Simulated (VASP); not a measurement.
# NiO2 (P-3m1) in VASP: relaxation of cell and atoms with r2SCAN

Aim: the relaxation of cell and atoms of NiO2 with r2SCAN.

All numbers are computed with VASP 6.6.1; they aren't measurements. Logs are shortened: lines on timing, memory, paths and dates and some standing lists are left out, and cuts for length are marked.

### Step 1. The cell of the first run

Symmetry: P-3m1, No. 164, trigonal system. Conventional cell: a = 2.799 Å, b = 2.799 Å, c = 4.618 Å, α = 90.00°, β = 90.00°, γ = 120.00°. Ni (site symmetry -3m) has 6 O at 1.88 Å within 2.5 Å. Within 2.5 Å of O (site symmetry 3m) lie 3 Ni at 1.88 Å and 3 O at 2.50 Å.

### Step 2. Relaxation of cell and atoms, r2SCAN

Contents of POSCAR:

```
NiO2
1.0
    2.7987818650      0.0000000000      0.0000000000
   -1.3993909325      2.4238161948      0.0000000000
    0.0000000000      0.0000000000      4.6182730000
Ni O
1 2
Direct
    0.0000000000      0.0000000000      0.5000000000
    0.6666666700      0.3333333300      0.7060390000
    0.3333333300      0.6666666700      0.2939610000
```

Contents of INCAR.step1:

```
PREC = Accurate ; ENCUT = 770
ISMEAR = 0 ; SIGMA = 0.1
LREAL = False ; LASPH = True
NELM = 120 ; GGA = PE
ALGO = Normal ; EDIFF = 1E-5
LWAVE = True ; LCHARG = False
GGA_COMPAT = False ; IBRION = 2
ISIF = 3 ; EDIFFG = -0.005
NELMIN = 4 ; NSW = 100
```

Contents of INCAR.step2:

```
PREC = Accurate ; ENCUT = 770
EDIFF = 1E-7 ; ISMEAR = 0
SIGMA = 0.1 ; LREAL = False
LASPH = True ; NELM = 120
ALGO = Normal ; ISIF = 3
LWAVE = False ; LCHARG = False
METAGGA = R2SCAN ; LMIXTAU = True
IBRION = 2 ; NSW = 90
EDIFFG = -0.04 ; ISTART = 1
GGA_COMPAT = False ; NELMIN = 4
```

Contents of KPOINTS:

```
Automatic mesh
0
Gamma
  6 6 4
```

Potentials or basis: VASP PAW PBE potentials, release 64 (Ni_sv_GW, O).

Run with:

```console
$ cat potpaw_PBE.64/Ni_sv_GW/POTCAR potpaw_PBE.64/O/POTCAR > POTCAR
$ cp INCAR.step1 INCAR
$ mpirun -np 1 vasp_std > vasp.out
$ cp INCAR.step2 INCAR
$ mpirun -np 1 vasp_std > vasp.out
```

OUTCAR:

```text
PREC = Accurate
   ENCUT = 770
   EDIFF = 1E-7
   ISMEAR = 0
   LREAL = False
   LASPH = True
   NELM = 120
   ISIF = 3
   METAGGA = R2SCAN
   IBRION = 2
   NSW = 90
   EDIFFG = -0.04
   ISTART = 1
   NELMIN = 4

 ion  position               nearest neighbor table
   1  0.000  0.000  0.500-   2 1.88   3 1.88   2 1.88   3 1.88   2 1.88   3 1.88
   2  0.667  0.333  0.706-   1 1.88   1 1.88   1 1.88
   3  0.333  0.667  0.294-   1 1.88   1 1.88   1 1.88

  LATTYP: Found a hexagonal cell.
 ALAT       =     2.7987818650
 C/A-ratio  =     1.6501010878

  Lattice vectors:

 A1 = (   2.7987818650,   0.0000000000,   0.0000000000)
 A2 = (  -1.3993909325,   2.4238161948,   0.0000000000)
 A3 = (   0.0000000000,   0.0000000000,   4.6182730000)

Analysis of symmetry for initial positions (statically):
=====================================================================
 Subroutine PRICEL returns:
 Original cell was already a primitive cell.

 Routine SETGRP: Setting up the symmetry group for a
 hexagonal supercell.

 Subroutine GETGRP returns: Found 12 space group operations
 (whereof 12 operations were pure point group operations)
 out of a pool of 24 trial point group operations.

The static configuration has the point symmetry D_3d.

Analysis of symmetry for dynamics (positions and initial velocities):
=====================================================================
 Subroutine PRICEL returns:
 Original cell was already a primitive cell.

 Routine SETGRP: Setting up the symmetry group for a
 hexagonal supercell.

 Subroutine GETGRP returns: Found 12 space group operations
 (whereof 12 operations were pure point group operations)
 out of a pool of 24 trial point group operations.

The dynamic configuration has the point symmetry D_3d.

 Subroutine INISYM returns: Found 12 space group operations
 (whereof 12 operations are pure point group operations),
 and found     1 'primitive' translations

----------------------------------------------------------------------------------------

                                     Primitive cell

  volume of cell :      31.3291

  direct lattice vectors                    reciprocal lattice vectors
     2.798781865  0.000000000  0.000000000     0.357298299  0.206286269  0.000000000
    -1.399390933  2.423816195  0.000000000     0.000000000  0.412572538  0.000000000
     0.000000000  0.000000000  4.618273000     0.000000000  0.000000000  0.216531158

  length of vectors
     2.798781865  2.798781865  4.618273000     0.412572538  0.412572538  0.216531158

  position of ions in fractional coordinates (direct lattice)
     0.000000000  0.000000000  0.500000000
     0.666666670  0.333333330  0.706039000
     0.333333330  0.666666670  0.293961000

  ion indices of the primitive-cell ions
   primitive index   ion index
                 1           1
                 2           2
                 3           3

----------------------------------------------------------------------------------------

 KPOINTS: Automatic mesh

Automatic generation of k-mesh.
 Grid dimensions read from file:
 generate k-points for:    6    6    4

 Generating k-lattice:

  Cartesian coordinates                     Fractional coordinates (reciprocal lattice)
     0.059549717  0.034381045  0.000000000     0.166666667  0.000000000  0.000000000
     0.000000000  0.068762090  0.000000000     0.000000000  0.166666667  0.000000000
     0.000000000  0.000000000  0.054132789     0.000000000  0.000000000  0.250000000

  Length of vectors
     0.068762090  0.068762090  0.054132789

  Shift w.r.t. Gamma in fractional coordinates (k-lattice)
     0.000000000  0.000000000  0.000000000

 Subroutine IBZKPT returns following result:
 ===========================================

 Found     24 irreducible k-points:

 Following reciprocal coordinates:
            Coordinates               Weight
  0.000000  0.000000  0.000000      1.000000
  0.166667  0.000000  0.000000      6.000000
  0.333333 -0.000000  0.000000      6.000000
  0.500000  0.000000  0.000000      3.000000
  0.166667  0.166667  0.000000      6.000000
  0.333333  0.166667  0.000000     12.000000
[... 16 lines left out ...]
  0.333333  0.166667  0.500000     12.000000
  0.333333  0.333333  0.500000      2.000000
   k-points           NKPTS =     24   k-points in BZ     NKDIM =     24   number of bands    NBANDS=     19
   number of dos      NEDOS =    301   number of ions     NIONS =      3
   total plane-waves  NPLWV =  32928
   dimension x,y,z NGX =    28 NGY =   28 NGZ =   42
   dimension x,y,z NGXF=    56 NGYF=   56 NGZF=   84
   ions per type =               1   2
   NGX,Y,Z   is equivalent  to a cutoff of  16.63, 16.63, 15.12 a.u.
   NGXF,Y,Z  is equivalent  to a cutoff of  33.26, 33.26, 30.24 a.u.
 SYSTEM =  unknown system
   PREC   = accura    normal or accurate (medium, high low for compatibility)
   ISTART =      1    job   : 0-new  1-cont  2-samecut
   ICHARG =      0    charge: 1-file 2-atom 10-const
   ISPIN  =      1    spin polarized calculation?
   LNONCOLLINEAR =      F non collinear calculations
   LSORBIT =      F    spin-orbit coupling
   LASPH  =      T    aspherical Exc in radial PAW
   ENCUT  =  770.0 eV  56.59 Ry    7.52 a.u.   6.33  6.33 10.45*2*pi/ulx,y,z
   NELM   =    120;   NELMIN=  4; NELMDL=  0     # of ELM steps
   EDIFF  = 0.1E-06   stopping-criterion for ELM
   LREAL  =      F    real-space projection
   EDIFFG = -.4E-01   stopping-criterion for IOM
   NSW    =     90    number of steps for IOM
   IBRION =      2    ionic relax: 0-MD 1-quasi-New 2-CG
   NFREE  =      1    steps in history (QN), initial steepest desc. (CG)
   ISIF   =      3    stress and relaxation
   ISYM   =      2    0-nonsym 1-usesym 2-fastsym
   POTIM  = 0.5000    time-step for ionic-motion
   TEBEG  =    0.0;   TEEND  =   0.0 temperature during run
   PSTRESS=    0.0 pullay stress
   NELECT =      30.0000    total number of electrons
   NUPDOWN=      -1.0000    fix difference up-down
   EMIN   =  10.00;   EMAX   =-10.00  energy-range for DOS
   EFERMI =   0.00;   METHOD = LEGACY
   ISMEAR =     0;   SIGMA  =   0.10  broadening in eV -4-tet -1-fermi 0-gaus
   EFERMI_NEDOS =   21; number of points for ismear=-14 and -15
   IALGO  =     38    algorithm
   IMIX   =      4    mixing-type and parameters
     AMIX     =   0.40;   BMIX     =  1.00
     AMIX_MAG =   1.60;   BMIX_MAG =  1.00
  volume/ion in A,a.u.               =      10.44        70.47
  Fermi-wavevector in a.u.,A,eV,Ry     =   1.613612  3.049285 35.426087  2.603744
  Thomas-Fermi vector in A             =   2.708654
   LORBIT       =      0    0 simple, 1 ext, 2 COOP (PROOUT), +10 PAW based schemes
   METAGGA = R2SCAN    functional components
   LHFCALC =     F    Hartree Fock is set to
   AEXX    =    0.0000 exact exchange contribution
   IVDW    =     0    specifies the selected vdW correction
   LEPSILON=     F    determine dielectric tensor
   LRPA    =     F    only Hartree local field effects (RPA)
 conjugate gradient relaxation of ions
 non-spin polarized calculation
 Gauss-broadening in eV      SIGMA  =   0.10
  energy-cutoff  :      770.00
  volume of cell :       31.33
 maximum number of plane-waves:      1539
 NGX is ok and might be reduce to    28
   NGX = 13   NGY = 13   NGZ = 21

--------------------------------------- Ionic step        1  -------------------------------------------

 number of electron      29.9999991 magnetization

 Free energy of the ion-electron system (eV)
  ---------------------------------------------------
  ext. energy  EPLUGINS =         0.00000000
  ---------------------------------------------------
  free energy    TOTEN  =       -27.56185813 eV

  energy without entropy =      -27.56185813  energy(sigma->0) =      -27.56185813

------------------------ aborting loop because EDIFF is reached ----------------------------------------

  FORCE on cell =-STRESS in cart. coord.  units (eV):
  Direction    XX          YY          ZZ          XY          YZ          ZX
  --------------------------------------------------------------------------------------
  -------------------------------------------------------------------------------------
  Total       -1.0202569     -1.0202569     -0.8144750      0.0000000     -0.0000000      0.0000000
  in kB      -52.1761201    -52.1761201    -41.6523957      0.0000000     -0.0000000      0.0000000
  external PRESSURE =     -48.6682120 kB  Pullay stress =       0.0000000 kB

 VOLUME and BASIS-vectors are now :
 -----------------------------------------------------------------------------
  energy-cutoff  :      770.00
  volume of cell :       31.33
      direct lattice vectors                 reciprocal lattice vectors
     2.798781865  0.000000000  0.000000000     0.357298299  0.206286269  0.000000000
    -1.399390933  2.423816195  0.000000000     0.000000000  0.412572538  0.000000000
     0.000000000  0.000000000  4.618273000     0.000000000  0.000000000  0.216531158
[... 38 lines left out ...]
 POSITION                                       TOTAL-FORCE (eV/Angst)
 -----------------------------------------------------------------------------------
     -0.00000     -0.00000      2.27889         0.000000     -0.000000     -0.000000
      1.37643      0.79468      3.19989        -0.000000     -0.000000      0.677054
     -0.00000      1.58937      1.35789         0.000000      0.000000     -0.677054
 -----------------------------------------------------------------------------------
    total drift:                               -0.000000     -0.000000      0.000000

  FREE ENERGIE OF THE ION-ELECTRON SYSTEM (eV)
  ---------------------------------------------------
  free  energy   TOTEN  =       -27.5445411085 eV

  energy  without entropy=      -27.5445411084  energy(sigma->0) =      -27.54454111

--------------------------------------- Ionic step        3  -------------------------------------------

 number of electron      29.9999996 magnetization

 Free energy of the ion-electron system (eV)
  ---------------------------------------------------
  ext. energy  EPLUGINS =         0.00000000
  ---------------------------------------------------
  free energy    TOTEN  =       -27.57362096 eV

  energy without entropy =      -27.57362096  energy(sigma->0) =      -27.57362096

 E-fermi :   2.1843     XC(G=0): -11.8617

 val. band max:        1.7390380054   @ k =   0.1667   0.0000   0.5000
 cond. band min:       3.2663248530   @ k =   0.3333  -0.0000   0.2500
 fundamental gap:      1.5272868475
 Fermi energy:         2.1843190570

 k-point     1 :       0.0000    0.0000    0.0000
  band No.  band energies     occupation
      1    -106.1091      2.00000
      2     -65.0611      2.00000
      3     -65.0611      2.00000
      4     -64.8134      2.00000
      5     -18.8186      2.00000
      6     -16.3144      2.00000
[... 11 lines left out ...]
     18      10.5357      0.00000
     19      14.0287      0.00000
[... 526 lines left out ...]
 POSITION                                       TOTAL-FORCE (eV/Angst)
 -----------------------------------------------------------------------------------
     -0.00000     -0.00000      2.29714         0.000000     -0.000000      0.000000
      1.39029      0.80268      3.23666        -0.000000     -0.000000      0.012681
     -0.00000      1.60536      1.35762         0.000000      0.000000     -0.012681
 -----------------------------------------------------------------------------------
    total drift:                               -0.000000     -0.000000      0.000000

  FREE ENERGIE OF THE ION-ELECTRON SYSTEM (eV)
  ---------------------------------------------------
  free  energy   TOTEN  =       -27.5736209550 eV

  energy  without entropy=      -27.5736209550  energy(sigma->0) =      -27.57362096

 reached required accuracy - stopping structural energy minimisation
```

Run time: 38 min. Hardware: 1 thread of AMD EPYC 7R43 (Zen 3), shared host; peak memory 0.18 GiB.

What came out:

| Item | Value |
| --- | --- |
| Free energy | -27.5736 eV |
| Relaxed volume | 10.25 Å³/atom |
| Relaxed cell | a = 2.781 Å, b = 2.781 Å, c = 4.594 Å, α = 90.00°, β = 90.00°, γ = 120.00° |
| Space group after relaxing (to 0.1 Å) | P-3m1 (No. 164) |
| Energy gained by relaxing | 3.9 meV/atom |
| Ionic steps | 3 |
| Pressure after relaxing | 0.0 GPa |
| Largest force after relaxing | 0.013 eV/Å |
| Band gap on the k mesh | 1.53 eV (least direct gap 1.94 eV) |

Forces in eV/Å, atoms in the order of the input:
```
Ni   0.000  0.000  0.000
O    0.000  0.000  0.013
O    0.000  0.000 -0.013
```

The path:
```
step  energy change (eV)  largest force (eV/Å)  pressure (GPa)  volume (Å³)
   1              0.0000                0.3798           -4.87        31.33
   2              0.0173                0.6771            8.42        29.91
   3             -0.0118                0.0127           -0.03        30.76
```

Final structure:
```
CELL_PARAMETERS angstrom
2.78057 0.00000 0.00000
-1.39029 2.40805 0.00000
0.00000 0.00000 4.59429
ATOMIC_POSITIONS crystal
Ni 0.00000 0.00000 0.50000
O 0.66667 0.33333 0.70450
O 0.33333 0.66667 0.29550
```

Caveat: the k points lie up to 0.43 Å⁻¹ apart in the final cell; the PAW data sets were made with another functional, which shifts forces and pressure a little; the run has no spin polarisation. Spin polarisation is off, so any magnetic state and its effect on volume and gap are missing.
